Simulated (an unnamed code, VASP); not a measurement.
**LiF: VASP beside the unnamed code**

```
Li F
1.0
     0.00000    1.95362    1.95362
     1.95362    0.00000    1.95362
     1.95362    1.95362    0.00000
Li F
1 1
Direct
  0.00000 0.00000 0.00000
  0.50000 0.50000 0.50000
```

Alike in both runs: functional LDA; k mesh 10 × 10 × 10; occupations gaussian, width 0.02 eV; no spin polarisation.

The unnamed code relaxed the structure, and its values are those at the end. VASP's run is a single point on that final structure, the one shown.

```csv
,VASP,unnamed code
version,VASP 6.6.1,unnamed code
potentials or method,"VASP PAW LDA potentials, release 64 (Li_sv, F)","scalar-relativistic, plane waves, PAW"
plane-wave cutoff (eV),750,420
valence electrons in the cell,10,10
```

The unnamed code gave:

```
gap on the k mesh at the Fermi level (eV) : 9.71
least direct gap on the mesh (eV)         : 9.71
pressure (GPa)                            : 0.0
```

Problem. Which values does VASP return?

Solution. gap on the k mesh at the Fermi level (eV): 9.69; least direct gap on the mesh (eV): 9.69; pressure (GPa): -0.4.

The unnamed code warns that its potentials were made for another functional, while VASP's fit it. LDA's correlation is that of Perdew and Zunger in VASP and of Perdew and Wang (1992) in the unnamed code.

Time and hardware:

- unnamed code: 1.8 s of wall time on 2 threads of an Arm Neoverse V1, started by `dft run input.yaml --threads 2 --pin off --max-ram 5120MiB --backend cpu --events-out ev --progress --plain --runs-dir out`.

Each time is that of a single run on a shared host, so it is rough. The unnamed code's time covers its whole relaxation, of 5 steps. The unnamed code was a development build. These times show the scale of the cost.
